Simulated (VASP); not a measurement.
Write the native input for VASP 6.6.1 that does the following.

```yaml
Task: single point
Functional: PBE
Potentials_or_basis: VASP PAW PBE potentials, release 64 (Zn, S)
Cutoff: 500 eV
k_mesh: 8 × 4 × 4
Occupations: gaussian, width 0.05 eV
Spin: no spin polarisation
Dipole_correction: no
Further_INCAR_settings: ALGO = Normal; EDIFF = 1e-06; NBANDS = 66
```

The structure of ZnS lies in POSCAR:

```
ZnS
1.0
    3.8487553787      0.0000000000      0.0000000000
    0.0000000000      9.4274868225      0.0000000000
    0.0000000000      0.0000000000      6.6662398618
Zn S
6 6
Direct
    0.5000000000      0.7500000000      0.5000000000
    0.5000000000      0.0833333333      0.1666666667
    0.5000000000      0.4166666667      0.8333333333
    1.0000000000      0.7500000000      0.0000000000
    0.0000000000      0.0833333333      0.6666666667
    1.0000000000      0.4166666667      0.3333333333
    0.0000000000      0.0000000000      0.0000000000
    0.0000000000      0.3333333333      0.6666666667
    1.0000000000      0.6666666667      0.3333333333
    0.5000000000      0.0000000000      0.5000000000
    0.5000000000      0.3333333333      0.1666666667
    0.5000000000      0.6666666667      0.8333333333
```

The input as run:

INCAR

```
PREC = Accurate ; ENCUT = 500
EDIFF = 1E-6 ; ISMEAR = 0
SIGMA = 0.05 ; LREAL = False
LASPH = True ; NELM = 120
ALGO = Normal ; ISIF = 2
LWAVE = False ; LCHARG = False
GGA = PE ; NBANDS = 66
GGA_COMPAT = False
```

KPOINTS

```
Automatic mesh
0
Gamma
  8 4 4
```

Potentials or basis: VASP PAW PBE potentials, release 64 (Zn, S).

The run is started by

```sh
$ cat potpaw_PBE.64/Zn/POTCAR potpaw_PBE.64/S/POTCAR > POTCAR
$ mpirun -np 1 vasp_std > vasp.out
```

Results of the run:

```
Pressure               : 0.2 GPa
Band gap on the k mesh : 2.02 eV
```

Wall time 17 min on 1 thread of Oxide Virtual Turin-like Processor, on a shared host, peak memory 0.61 GiB.
